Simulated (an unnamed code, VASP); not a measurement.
## Two plane-wave programs on Ir

```
CELL_PARAMETERS angstrom
0.00000 3.16167 3.16167
3.16167 0.00000 3.16167
3.16167 3.16167 0.00000
ATOMIC_POSITIONS crystal
Ir 0.50000 0.50000 0.50000
Ir 0.75000 0.75000 0.75000
```

Alike in both runs: task relaxation of cell and atoms; functional PBEsol; k mesh 6 × 6 × 6; occupations gaussian, width 0.1 eV; no spin polarisation.

|  | VASP | unnamed code |
| --- | --- | --- |
| version | VASP 6.6.1 | unnamed code |
| potentials or method | VASP PAW PBE potentials, release 64 (Ir), cutoff 500 eV | scalar-relativistic, plane waves, PAW |
| valence electrons in the cell | 18 | 34 |

VASP gave:

```
gap on the k mesh at the Fermi level, each at its own relaxed structure (eV) : none
relaxed volume (Å³/atom)                                                     : 20.88
relaxed cell length with the largest relative difference (Å)                 : 3.894
```

**Question.** What did the unnamed code give for the same quantities?

**Answer.** gap on the k mesh at the Fermi level, each at its own relaxed structure (eV): none; relaxed volume (Å³/atom): 20.90; relaxed cell length with the largest relative difference (Å): 3.896.

VASP's potentials were made for PBE, not for PBEsol. A gap of «none» marks a metal or a gap that the smearing closes. VASP's potentials hold 18 valence electrons a cell and the unnamed code's 34, so a difference there can come from the potentials and not from the codes.

Spin-orbit coupling is off throughout. Noted on VASP's run: the volume moved by over 15 %.

Time and hardware:

|  | VASP | unnamed code |
| --- | --- | --- |
| wall time | not given | 6.1 s |
| run on | 1 core | 1 thread |
| processor | Intel Xeon Platinum 8559C (Emerald Rapids) | Arm Neoverse V2 |
| launch command | `mpirun -np 1 vasp_std > vasp.out` | `dft run input.yaml --threads 1 --pin off --max-ram 2560MiB --backend cpu --events-out ev --progress --plain --runs-dir out` |

Each time is that of a single run on a host shared with other jobs, which can slow it. The unnamed code's time covers its whole relaxation, of 6 steps. The unnamed code was a development build. These times show the scale of the cost.
